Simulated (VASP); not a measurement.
The system is C.

```
C
1.0
    -1.18407    1.18407    1.18407
     1.18407   -1.18407    1.18407
     1.18407    1.18407   -1.18407
C
1
Direct
  0.00000 0.00000 0.00000
```

Base run:

| Property | Result |
| --- | --- |
| Program | VASP 6.6.1 |
| Functional | r2SCAN |
| Potentials or basis | VASP PAW PBE potentials, release 64 (C) |
| Cutoff | 520 eV |
| k mesh | 16 × 16 × 16 |
| Occupations | fermi-dirac, width 0.03 eV |
| Spin | no spin polarisation |

Its results: band gap on the k mesh zero (band 2 reaches 18.47 eV, above the bottom of band 3 at 3.49 eV); pressure 3.5 GPa.

Task: After a change of settings the same cell gave: band gap on the k mesh zero (band 2 reaches 17.76 eV, above the bottom of band 3 at 3.60 eV); pressure -7.3 GPa. Which change was it?
A. functional from r2SCAN to LDA; potentials or basis from VASP PAW PBE potentials, release 64 (C) to VASP PAW LDA potentials, release 64 (C)
B. functional from r2SCAN to PBEsol
C. functional from r2SCAN to PBE; further incar settings from ALGO = Normal; EDIFF = 1e-08; NBANDS = 8 to ALGO = Normal; EDIFF = 1e-06; NBANDS = 8
D. cutoff from 520 eV to 660 eV; further incar settings from ALGO = Normal; EDIFF = 1e-08; NBANDS = 8 to ALGO = Normal; EDIFF = 1e-06; NBANDS = 8

Result: B.

Caveats: the PAW data sets were made with another functional, which shifts forces and pressure a little.

Timing: 6 timed runs behind this took 4.1 to 64 s of wall time each (median 6.2 s), on one MPI rank of Intel Xeon 8259CL. Of these: PBE single point, 4.8 s; PBEsol single point, 7.3 s; r2SCAN single point, 64 s. Launch command: `mpirun -np 1 vasp_std > vasp.out`. Each time covers all that its run computed. The hosts were shared, so the times are rough.
